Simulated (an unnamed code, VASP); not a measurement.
**SiO2 in VASP and in the unnamed code**

The input INCAR:

```
SYSTEM = SiO2
  PREC = Accurate
  ENCUT = 520
  EDIFF = 1E-7
  ISMEAR = 0
  SIGMA = 0.05
  LREAL = .FALSE.
  LASPH = .TRUE.
  NELM = 60
  ALGO = Normal
  ISIF = 2
  LWAVE = .FALSE.
  LCHARG = .FALSE.
  GGA = PE
  NBANDS = 34
```

Contents of KPOINTS:

```
regular mesh
0
G
  6 6 4
  0 0 0
```

The input POSCAR:

```
SiO2
1.0
    4.9007002161      0.0000000000      0.0000000000
   -2.4503501080      4.2441308835      0.0000000000
    0.0000000000      0.0000000000      5.3612984877
Si O
3 6
Direct
    0.5000000000      0.0000000000      0.0000000000
    0.5000000000      0.5000000000      0.3333333333
    0.0000000000      0.5000000000      0.6666666667
    0.4159266453      0.2079633227      0.1666666667
    0.2079633227      0.4159266453      0.5000000000
    0.7920366773      0.2079633227      0.8333333333
    0.5840733547      0.7920366773      0.1666666667
    0.7920366773      0.5840733547      0.5000000000
    0.2079633227      0.7920366773      0.8333333333
```

Input for the unnamed code:

```yaml
crystal:
  lattice:
    - [4.9007002161, 0.0, 0.0]
    - [-2.450350108, 4.2441308835, 0.0]
    - [0.0, 0.0, 5.3612984877]
  atoms:
    - { symbol: Si, position: [0.5, 0.0, 0.0] }
    - { symbol: Si, position: [0.5, 0.5, 0.3333333333] }
    - { symbol: Si, position: [0.0, 0.5, 0.6666666667] }
    - { symbol: O, position: [0.4159266453, 0.2079633227, 0.1666666667] }
    - { symbol: O, position: [0.2079633227, 0.4159266453, 0.5] }
    - { symbol: O, position: [0.7920366773, 0.2079633227, 0.8333333333] }
    - { symbol: O, position: [0.5840733547, 0.7920366773, 0.1666666667] }
    - { symbol: O, position: [0.7920366773, 0.5840733547, 0.5] }
    - { symbol: O, position: [0.2079633227, 0.7920366773, 0.8333333333] }
basis:
  ecutwfc: 420
kpoints:
  mp_grid: { grid: [6, 6, 4] }
hamiltonian:
  xc: pbe
scf:
  occupations: { method: gaussian, width: 0.05 }
output:
  forces: true
  stress: true
  eigenvalues: true
```

Change from the starting cell: strain -0.040 along x and y, -0.040 along z, atoms carried along.

Alike in both runs: task single point; functional PBE; k mesh 6 × 6 × 4; occupations gaussian, width 0.05 eV; no spin polarisation.

|  | VASP | unnamed code |
| --- | --- | --- |
| version | VASP 6.6.1 | unnamed code |
| potentials or method | VASP PAW PBE potentials, release 64 (Si, O) | scalar-relativistic, plane waves, PAW |
| plane-wave cutoff (eV) | 520 | 420 |
| valence electrons in the cell | 48 | 48 |

```tsv
	VASP	unnamed code	unnamed code less VASP
gap on the k mesh at the Fermi level (eV)	6.18	6.18	+0.003
least direct gap on the mesh (eV)	6.39	6.39	-0.001
pressure (GPa)	27.4	27.2	-0.22
traceless stress, the component that is largest in VASP (GPa)	0.12	0.08	-0.046
rms of the force components (eV/Å)	0.503	0.510	+0.0069
```

Atom by atom the forces differ by 0.007 eV/Å (rms over components).

How long it took:

|  | VASP | unnamed code |
| --- | --- | --- |
| wall time | not given | 2.3 s |
| run on | 1 core | 2 threads |
| processor | Intel Xeon 6975P-C (Granite Rapids) | Intel Xeon at 2.6 GHz (Ice Lake) |
| launch command | `mpirun -np 1 vasp_std > vasp.out` | `dft run input.yaml --threads 2 --pin off --max-ram 5120MiB --backend cpu --events-out ev --progress --plain --runs-dir out` |

Each time is that of a single run on a shared host, so it is rough. A run may also have computed things that aren't shown. The unnamed code was a development build.
